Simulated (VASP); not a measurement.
**Se: single point with r2SCAN**

The system is Se.

```
Se
1.0
     4.41313    0.00000    0.00000
    -2.20656    3.82188    0.00000
     0.00000    0.00000    5.02970
Se
3
Direct
  0.22111 0.00000 0.33333
  0.00000 0.22111 0.66667
  0.77889 0.77889 0.00000
```

This cell differs from its parent crystal: film at in-plane strain -0.02.

| Item | Value |
| --- | --- |
| Program | VASP 6.6.1 |
| Task | single point |
| Functional | r2SCAN |
| Potentials or basis | VASP PAW PBE potentials, release 64 (Se) |
| Cutoff | 550 eV |
| k mesh | 6 × 6 × 4 |
| Occupations | gaussian, width 0.01 eV |
| Spin | no spin polarisation |

* Pressure: 0.2 GPa
* Band gap on the k mesh: 1.17 eV (least direct gap 1.40 eV)

Stress tensor (GPa, compression positive):
```
 0.28  0.00  0.00
 0.00  0.28  0.00
 0.00  0.00 -0.05
```

Levels at points of the mesh, in eV from the valence-band top:
```tsv
k point	band 6	band 7	band 8	band 9	band 10	band 11	band 12	band 13
(0.00, 0.00, 0.00)	-3.69	-2.05	-2.05	-0.41	2.14	2.14	2.54	6.63
(0.50, 0.00, 0.00)	-3.37	-2.86	-1.84	-1.01	2.22	2.67	4.29	5.86
(0.00, 0.00, 0.50)	-3.42	-1.47	-1.47	-1.17	1.45	1.60	1.60	6.85
(0.50, 0.00, 0.50)	-4.25	-1.78	-1.36	0.00	1.73	2.95	3.21	6.68
```

Run time: 110 s on 1 thread of Intel(R) Xeon(R) Processor (Emerald Rapids), on a shared host, peak memory 0.23 GiB.

Caveat: the cell differs from its parent crystal (film at in-plane strain -0.02); the PAW data sets were made with another functional, which shifts forces and pressure a little. A k mesh can miss the band edges.
